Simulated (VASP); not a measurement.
# Mg2NCl (R-3m) in VASP: further runs

The runs below take Mg2NCl through single point, with PBEsol.

All numbers are computed with VASP 6.6.1; they aren't measurements. Logs are shortened: lines on timing, memory, paths and dates and some standing lists are left out, and cuts for length are marked.

## Step 1: The cell of the first run

The structure is trigonal, space group R-3m (No. 166). Conventional cell: a = 3.321 Å, b = 3.321 Å, c = 16.568 Å, α = 90.00°, β = 90.00°, γ = 120.00°. Mg (site symmetry 3m) has 3 N at 2.13 Å and 3 Cl at 2.65 Å and 3 Mg at 2.67 Å within 2.8 Å. N (site symmetry -3m) has 6 Mg at 2.13 Å within 2.8 Å. Cl (site symmetry -3m) has 6 Mg at 2.65 Å and 6 Cl at 3.32 Å and 6 N at 3.36 Å within 3.5 Å.

## Step 2: Single point, PBEsol (strain +0.000 along x and y, -0.080 along z)

INCAR

```
SYSTEM = Mg2NCl
ALGO     = Normal         ! electronic algorithm
EDIFF    = 1E-6           ! SCF threshold, eV
ENCUT    = 520            ! plane-wave cutoff, eV
GGA      = PS             ! functional
ISIF     = 2              ! what is computed and relaxed
ISMEAR   = 0              ! smearing method
LASPH    = .True.         ! aspherical terms in the spheres
LCHARG   = .False.        ! write CHGCAR
LREAL    = .False.        ! projectors in reciprocal space
LWAVE    = .False.        ! write WAVECAR
NBANDS   = 16             ! bands
NELM     = 60             ! most SCF steps
PREC     = Accurate       ! precision mode
SIGMA    = 0.05           ! smearing width, eV
```

KPOINTS

```
k-points
0
Gamma
  9 9 9
  0 0 0
```

POSCAR

```
Mg2NCl
1.0
    1.6606666161      0.9587863178      5.5227388400
   -1.6606666161      0.9587863178      5.5227388400
    0.0000000000     -1.9175726357      5.5227388400
Mg N Cl
2 1 1
Direct
    0.2228150000      0.2228150000      0.2228150000
    0.7771850000      0.7771850000      0.7771850000
    0.5000000000      0.5000000000      0.5000000000
    0.0000000000      0.0000000000      0.0000000000
```

Potentials or basis: VASP PAW PBE potentials, release 64 (Mg, N, Cl).

The run is started by

```bash
$ cat potpaw_PBE.64/Mg/POTCAR potpaw_PBE.64/N/POTCAR potpaw_PBE.64/Cl/POTCAR > POTCAR
$ mpirun -np 1 vasp_std > vasp.out
```

OUTCAR:

```text
SYSTEM = Mg2NCl
   EDIFF = 1E-6
   ENCUT = 520
   GGA = PS
   ISIF = 2
   ISMEAR = 0
   LASPH = .True.
   LREAL = .False.
   NELM = 60
   PREC = Accurate

 ion  position               nearest neighbor table
   1  0.223  0.223  0.223-   3 2.13   3 2.13   3 2.13   4 2.65   4 2.65   4 2.65   2 2.67   2 2.67
                             2 2.67
   2  0.777  0.777  0.777-   3 2.13   3 2.13   3 2.13   4 2.65   4 2.65   4 2.65   1 2.67   1 2.67
                             1 2.67
   3  0.500  0.500  0.500-   1 2.13   2 2.13   1 2.13   1 2.13   2 2.13   2 2.13
   4  0.000  0.000  0.000-   2 2.65   2 2.65   1 2.65   1 2.65   2 2.65   1 2.65

  LATTYP: Found a trigonal (rhomboedric) cell.
 ALAT       =     5.8461721757
 COS(alpha) =     0.8386192599

  Lattice vectors:

 A1 = (   1.6606666161,   0.9587863178,   5.5227388400)
 A2 = (  -1.6606666161,   0.9587863178,   5.5227388400)
 A3 = (   0.0000000000,  -1.9175726357,   5.5227388400)

Analysis of symmetry for initial positions (statically):
=====================================================================
 Subroutine PRICEL returns:
 Original cell was already a primitive cell.

 Routine SETGRP: Setting up the symmetry group for a
 trigonal (rhombohedral) supercell.

 Subroutine GETGRP returns: Found 12 space group operations
 (whereof 12 operations were pure point group operations)
 out of a pool of 12 trial point group operations.

The static configuration has the point symmetry D_3d.

Analysis of symmetry for dynamics (positions and initial velocities):
=====================================================================
 Subroutine PRICEL returns:
 Original cell was already a primitive cell.

 Routine SETGRP: Setting up the symmetry group for a
 trigonal (rhombohedral) supercell.

 Subroutine GETGRP returns: Found 12 space group operations
 (whereof 12 operations were pure point group operations)
 out of a pool of 12 trial point group operations.

The dynamic configuration has the point symmetry D_3d.

 Subroutine INISYM returns: Found 12 space group operations
 (whereof 12 operations are pure point group operations),
 and found     1 'primitive' translations

----------------------------------------------------------------------------------------

                                     Primitive cell

  volume of cell :      52.7606

  direct lattice vectors                    reciprocal lattice vectors
     1.660666616  0.958786318  5.522738840     0.301083911  0.173830877  0.060356527
    -1.660666616  0.958786318  5.522738840    -0.301083911  0.173830877  0.060356527
     0.000000000 -1.917572636  5.522738840     0.000000000 -0.347661754  0.060356527

  length of vectors
     5.846172176  5.846172176  5.846172176     0.352862021  0.352862021  0.352862021

  position of ions in fractional coordinates (direct lattice)
     0.222815000  0.222815000  0.222815000
     0.777185000  0.777185000  0.777185000
     0.500000000  0.500000000  0.500000000
     0.000000000  0.000000000  0.000000000

  ion indices of the primitive-cell ions
   primitive index   ion index
                 1           1
                 2           2
                 3           3
                 4           4

----------------------------------------------------------------------------------------

 KPOINTS: k-points

Automatic generation of k-mesh.
 Grid dimensions read from file:
 generate k-points for:    9    9    9

 Generating k-lattice:

  Cartesian coordinates                     Fractional coordinates (reciprocal lattice)
     0.033453768  0.019314542  0.006706281     0.111111111 -0.000000000 -0.000000000
    -0.033453768  0.019314542  0.006706281    -0.000000000  0.111111111 -0.000000000
     0.000000000 -0.038629084  0.006706281    -0.000000000 -0.000000000  0.111111111

  Length of vectors
     0.039206891  0.039206891  0.039206891

  Shift w.r.t. Gamma in fractional coordinates (k-lattice)
     0.000000000  0.000000000  0.000000000

 Subroutine IBZKPT returns following result:
 ===========================================

 Found     85 irreducible k-points:

 Following reciprocal coordinates:
            Coordinates               Weight
  0.000000  0.000000  0.000000      1.000000
  0.111111 -0.000000 -0.000000      6.000000
  0.222222 -0.000000 -0.000000      6.000000
  0.333333 -0.000000 -0.000000      6.000000
  0.444444 -0.000000 -0.000000      6.000000
  0.111111  0.111111 -0.000000      6.000000
[... 16 lines left out ...]
 -0.333333  0.333333  0.000000      6.000000
  0.444444  0.444444  0.000000      6.000000
 [... further k-points ...]
   k-points           NKPTS =     85   k-points in BZ     NKDIM =     85   number of bands    NBANDS=     16
   number of dos      NEDOS =    301   number of ions     NIONS =      4
   total plane-waves  NPLWV = 110592
   dimension x,y,z NGX =    48 NGY =   48 NGZ =   48
   dimension x,y,z NGXF=    96 NGYF=   96 NGZF=   96
   ions per type =               2   1   1
   NGX,Y,Z   is equivalent  to a cutoff of  13.65, 13.65, 13.65 a.u.
   NGXF,Y,Z  is equivalent  to a cutoff of  27.30, 27.30, 27.30 a.u.
 SYSTEM =  Mg2NCl
   PREC   = accura    normal or accurate (medium, high low for compatibility)
   ISTART =      0    job   : 0-new  1-cont  2-samecut
   ICHARG =      2    charge: 1-file 2-atom 10-const
   ISPIN  =      1    spin polarized calculation?
   LNONCOLLINEAR =      F non collinear calculations
   LSORBIT =      F    spin-orbit coupling
   LASPH  =      T    aspherical Exc in radial PAW
   ENCUT  =  520.0 eV  38.22 Ry    6.18 a.u.  10.87 10.87 10.87*2*pi/ulx,y,z
   NELM   =     60;   NELMIN=  2; NELMDL= -5     # of ELM steps
   EDIFF  = 0.1E-05   stopping-criterion for ELM
   LREAL  =      F    real-space projection
   EDIFFG = 0.1E-04   stopping-criterion for IOM
   NSW    =      0    number of steps for IOM
   IBRION =     -1    ionic relax: 0-MD 1-quasi-New 2-CG
   NFREE  =      0    steps in history (QN), initial steepest desc. (CG)
   ISIF   =      2    stress and relaxation
   ISYM   =      2    0-nonsym 1-usesym 2-fastsym
   POTIM  = 0.5000    time-step for ionic-motion
   TEBEG  =    0.0;   TEEND  =   0.0 temperature during run
   PSTRESS=    0.0 pullay stress
   NELECT =      16.0000    total number of electrons
   NUPDOWN=      -1.0000    fix difference up-down
   EMIN   =  10.00;   EMAX   =-10.00  energy-range for DOS
   EFERMI =   0.00;   METHOD = LEGACY
   ISMEAR =     0;   SIGMA  =   0.05  broadening in eV -4-tet -1-fermi 0-gaus
   EFERMI_NEDOS =   21; number of points for ismear=-14 and -15
   IALGO  =     38    algorithm
   IMIX   =      4    mixing-type and parameters
     AMIX     =   0.40;   BMIX     =  1.00
     AMIX_MAG =   1.60;   BMIX_MAG =  1.00
  volume/ion in A,a.u.               =      13.19        89.01
  Fermi-wavevector in a.u.,A,eV,Ry     =   1.099879  2.078469 16.459420  1.209733
  Thomas-Fermi vector in A             =   2.236281
   LORBIT       =      0    0 simple, 1 ext, 2 COOP (PROOUT), +10 PAW based schemes
   GGA     = PS    functional components
   LHFCALC =     F    Hartree Fock is set to
   AEXX    =    0.0000 exact exchange contribution
   IVDW    =     0    specifies the selected vdW correction
   LEPSILON=     F    determine dielectric tensor
   LRPA    =     F    only Hartree local field effects (RPA)
 non-spin polarized calculation
 Gauss-broadening in eV      SIGMA  =   0.05
  energy-cutoff  :      520.00
  volume of cell :       52.76
 maximum number of plane-waves:      1437
 NGX is ok and might be reduce to    48

 number of electron      16.0000000 magnetization

 Free energy of the ion-electron system (eV)
  ---------------------------------------------------
  ext. energy  EPLUGINS =         0.00000000
  ---------------------------------------------------
  free energy    TOTEN  =       -18.80393979 eV

  energy without entropy =      -18.80393979  energy(sigma->0) =      -18.80393979

 E-fermi :   4.6416     XC(G=0): -10.4762

 val. band max:        4.4373789965   @ k =   0.0000   0.0000   0.0000
 cond. band min:       7.5632831644   @ k =   0.0000   0.0000   0.0000
 fundamental gap:      3.1259041678
 Fermi energy:         4.6416156594

 k-point     1 :       0.0000    0.0000    0.0000
  band No.  band energies     occupation
      1     -12.2690      2.00000
      2      -8.1014      2.00000
      3      -1.9314      2.00000
      4       1.8484      2.00000
      5       1.8484      2.00000
      6       4.1436      2.00000
[... 8 lines left out ...]
     15      14.3420      0.00000
     16      14.5970      0.00000

 k-point     2 :       0.1111   -0.0000   -0.0000
  band No.  band energies     occupation
      1     -12.1732      2.00000
      2      -8.0170      2.00000
      3      -1.7816      2.00000
      4       1.2710      2.00000
      5       1.7396      2.00000
      6       3.7372      2.00000
[... 8 lines left out ...]
     15      14.5500      0.00000
     16      14.8853      0.00000

 k-point     3 :       0.2222   -0.0000   -0.0000
  band No.  band energies     occupation
      1     -11.9155      2.00000
      2      -7.7892      2.00000
      3      -1.3678      2.00000
      4       0.0707      2.00000
      5       1.4821      2.00000
      6       2.4793      2.00000
[... 8 lines left out ...]
     15      15.2314      0.00000
     16      15.3108      0.00000

 k-point     4 :       0.3333   -0.0000   -0.0000
  band No.  band energies     occupation
      1     -11.5901      2.00000
      2      -7.5014      2.00000
      3      -1.0935      2.00000
      4      -0.7768      2.00000
      5       1.2152      2.00000
      6       1.3455      2.00000
[... 8 lines left out ...]
     15      14.7392      0.00000
     16      16.6321      0.00000
[... 324 lines left out ...]
 k-point    22 :      -0.4444    0.3333    0.0000
  band No.  band energies     occupation
      1     -11.2539      2.00000
      2      -7.1652      2.00000
      3      -1.5877      2.00000
      4      -0.7034      2.00000
      5      -0.1924      2.00000
      6       1.9079      2.00000
[... 8 lines left out ...]
     15      16.0216      0.00000
     16      17.1019      0.00000

 k-point    23 :      -0.3333    0.3333    0.0000
  band No.  band energies     occupation
      1     -11.1922      2.00000
      2      -7.1031      2.00000
      3      -1.1226      2.00000
      4      -0.9829      2.00000
      5      -0.4459      2.00000
      6       1.6337      2.00000
[... 8 lines left out ...]
     15      16.3298      0.00000
     16      17.0422      0.00000

 k-point    24 :       0.4444    0.4444    0.0000
  band No.  band energies     occupation
      1     -11.3505      2.00000
      2      -7.2604      2.00000
      3      -1.9899      2.00000
      4      -0.9939      2.00000
      5       1.0091      2.00000
      6       1.7723      2.00000
[... 8 lines left out ...]
     15      15.3230      0.00000
     16      17.5044      0.00000

 [... further k-points ...]

------------------------ aborting loop because EDIFF is reached ----------------------------------------

  FORCE on cell =-STRESS in cart. coord.  units (eV):
  Direction    XX          YY          ZZ          XY          YZ          ZX
  --------------------------------------------------------------------------------------
  -------------------------------------------------------------------------------------
  Total        0.0882347      0.0882347      4.1008027      0.0000000     -0.0000000      0.0000000
  in kB        2.6794155      2.6794155    124.5286878      0.0000000     -0.0000000      0.0000000
  external PRESSURE =      43.2958396 kB  Pullay stress =       0.0000000 kB

 VOLUME and BASIS-vectors are now :
 -----------------------------------------------------------------------------
  energy-cutoff  :      520.00
  volume of cell :       52.76
      direct lattice vectors                 reciprocal lattice vectors
     1.660666616  0.958786318  5.522738840     0.301083911  0.173830877  0.060356527
    -1.660666616  0.958786318  5.522738840    -0.301083911  0.173830877  0.060356527
     0.000000000 -1.917572636  5.522738840     0.000000000 -0.347661754  0.060356527

 POSITION                                       TOTAL-FORCE (eV/Angst)
 -----------------------------------------------------------------------------------
      0.00000     -0.00000      3.69165         0.000000     -0.000000      0.541980
      0.00000     -0.00000     12.87657         0.000000      0.000000     -0.541980
      0.00000     -0.00000      8.28411         0.000000      0.000000     -0.000000
      0.00000      0.00000      0.00000         0.000000      0.000000     -0.000000
 -----------------------------------------------------------------------------------
    total drift:                                0.000000     -0.000000     -0.000000

  FREE ENERGIE OF THE ION-ELECTRON SYSTEM (eV)
  ---------------------------------------------------
  free  energy   TOTEN  =       -18.8039397934 eV

  energy  without entropy=      -18.8039397934  energy(sigma->0) =      -18.80393979
```

Wall time 97 s (1 thread of Intel Xeon 6975P-C (Granite Rapids), shared host); peak memory 0.36 GiB.

What came out:

```yaml
Free_energy: -18.8039 eV
Pressure: 4.3 GPa
Largest_force: 0.542 eV/Å
Band_gap_on_the_k_mesh: 3.13 eV
```

Forces in eV/Å, atoms in the order of the input:
```
Mg   0.000  0.000  0.542
Mg   0.000  0.000 -0.542
N    0.000  0.000  0.000
Cl   0.000  0.000  0.000
```

Stress tensor (GPa, compression positive):
```
 0.27  0.00  0.00
 0.00  0.27  0.00
 0.00  0.00 12.45
```

Caveat: the cell differs from its parent crystal (strain +0.000 along x and y, -0.080 along z); the stress differs along the axes, from 0 to 12 GPa; the PAW data sets were made with another functional, which shifts forces and pressure a little.

## Step 3: Single point, PBEsol (strain -0.080 along x and y, -0.040 along z)

INCAR

```
PREC = Accurate
ENCUT = 520
EDIFF = 1E-7
ISMEAR = 0
SIGMA = 0.05
LREAL = F
LASPH = T
NELM = 60
ALGO = Normal
ISIF = 2
LWAVE = F
LCHARG = F
GGA = PS
NBANDS = 16
```

KPOINTS

```
Automatic mesh
0
Gamma
  9 9 9
```

POSCAR

```
Mg2NCl
1.0
    1.5278132868      0.8820834124      5.7628579200
   -1.5278132868      0.8820834124      5.7628579200
    0.0000000000     -1.7641668248      5.7628579200
Mg N Cl
2 1 1
Direct
    0.2228150000      0.2228150000      0.2228150000
    0.7771850000      0.7771850000      0.7771850000
    0.5000000000      0.5000000000      0.5000000000
    0.0000000000      0.0000000000      0.0000000000
```

Potentials or basis: VASP PAW PBE potentials, release 64 (Mg, N, Cl).

The run is started by

```bash
$ cat potpaw_PBE.64/Mg/POTCAR potpaw_PBE.64/N/POTCAR potpaw_PBE.64/Cl/POTCAR > POTCAR
$ mpirun -np 1 vasp_std > vasp.out
```

Wall time 3.3 min (1 thread of Intel Xeon 8481C, shared host); peak memory 0.34 GiB.

It converged, with:

| Property | Result |
| --- | --- |
| Free energy | -18.3075 eV |
| Pressure | 24.6 GPa |
| Largest force | 0.971 eV/Å |
| Band gap on the k mesh | 3.23 eV (least direct gap 3.24 eV) |

Forces on the atoms (eV/Å):
```
Mg   0.000  0.000  0.971
Mg   0.000  0.000 -0.971
N    0.000  0.000  0.000
Cl   0.000  0.000  0.000
```

Stress tensor (GPa, compression positive):
```
29.28  0.00  0.00
 0.00 29.28  0.00
 0.00  0.00 15.22
```

Levels at points of the mesh, in eV from the valence-band top:
```csv
k point,band 6,band 7,band 8,band 9,band 10,band 11
"(0.00, 0.00, 0.00)",-1.52,0.00,0.00,3.24,6.24,9.24
```

Caveat: the cell differs from its parent crystal (strain -0.080 along x and y, -0.040 along z); the stress differs along the axes, from 15 to 29 GPa; the PAW data sets were made with another functional, which shifts forces and pressure a little.

## Step 4: Single point, PBEsol (strain -0.080 along x and y, +0.040 along z)

INCAR

```
SYSTEM = Mg2NCl
PREC = Accurate ; ENCUT = 520
EDIFF = 1E-7 ; ISMEAR = 0
SIGMA = 0.05 ; LREAL = .FALSE.
LASPH = .TRUE. ; NELM = 80
ALGO = Normal ; ISIF = 2
LWAVE = .FALSE. ; LCHARG = .FALSE.
GGA = PS ; NBANDS = 16
```

KPOINTS

```
Automatic mesh
0
G
  9 9 9
  0 0 0
```

POSCAR

```
Mg2NCl
1.0
    1.5278132868      0.8820834124      6.2430960800
   -1.5278132868      0.8820834124      6.2430960800
    0.0000000000     -1.7641668248      6.2430960800
Mg N Cl
2 1 1
Direct
    0.2228150000      0.2228150000      0.2228150000
    0.7771850000      0.7771850000      0.7771850000
    0.5000000000      0.5000000000      0.5000000000
    0.0000000000      0.0000000000      0.0000000000
```

The run is started by

```bash
$ cat potpaw_PBE.64/Mg/POTCAR potpaw_PBE.64/N/POTCAR potpaw_PBE.64/Cl/POTCAR > POTCAR
$ mpirun -np 1 vasp_std > vasp.out
```

Run time: 4.9 min. Hardware: 1 thread of Intel Xeon 8481C, shared host; peak memory 0.36 GiB.

The run converged. Its results:

| Item | Value |
| --- | --- |
| Free energy | -18.4138 eV |
| Pressure | 13.3 GPa |
| Largest force | 0.096 eV/Å |
| Band gap on the k mesh | 1.65 eV |

Forces on the atoms (eV/Å):
```
Mg   0.000  0.000  0.096
Mg   0.000  0.000 -0.096
N    0.000  0.000  0.000
Cl   0.000  0.000  0.000
```

Stress tensor (GPa, compression positive):
```
22.76  0.00  0.00
 0.00 22.76  0.00
 0.00  0.00 -5.63
```

Levels at points of the mesh, in eV from the valence-band top:
| k point | band 6 | band 7 | band 8 | band 9 | band 10 | band 11 |
| --- | --- | --- | --- | --- | --- | --- |
| (0.00, 0.00, 0.00) | -1.90 | 0.00 | 0.00 | 1.65 | 6.45 | 8.00 |

Caveat: the cell differs from its parent crystal (strain -0.080 along x and y, +0.040 along z); the stress differs along the axes, from -6 to 23 GPa; the PAW data sets were made with another functional, which shifts forces and pressure a little.

## Step 5: Overview

```csv
cell,gap on the mesh (eV),pressure (GPa),largest force (eV/Å)
"a = 5.846 Å, angles 33.0°, 4 atoms",3.13,4.3,0.54
"a = 6.027 Å, angles 29.4°, 4 atoms",3.23,24.6,0.97
"a = 6.488 Å, angles 27.2°, 4 atoms",1.65,13.3,0.10
```

Alike in all rows: task single point; level PBEsol; potentials or basis VASP PAW PBE potentials, release 64 (Mg, N, Cl); no spin polarisation; k mesh 9 × 9 × 9; cutoff (eV) 520; smearing gaussian 0.05 eV.

Caveats: the PAW data sets were made with another functional, which shifts forces and pressure a little; the stress differs along the axes, from 0 to 12 GPa (at least some runs); the stress differs along the axes, from 15 to 29 GPa (at least some runs); the stress differs along the axes, from -6 to 23 GPa (at least some runs).

Total energies depend on the potentials used, so only differences within one code and one set of settings carry meaning.
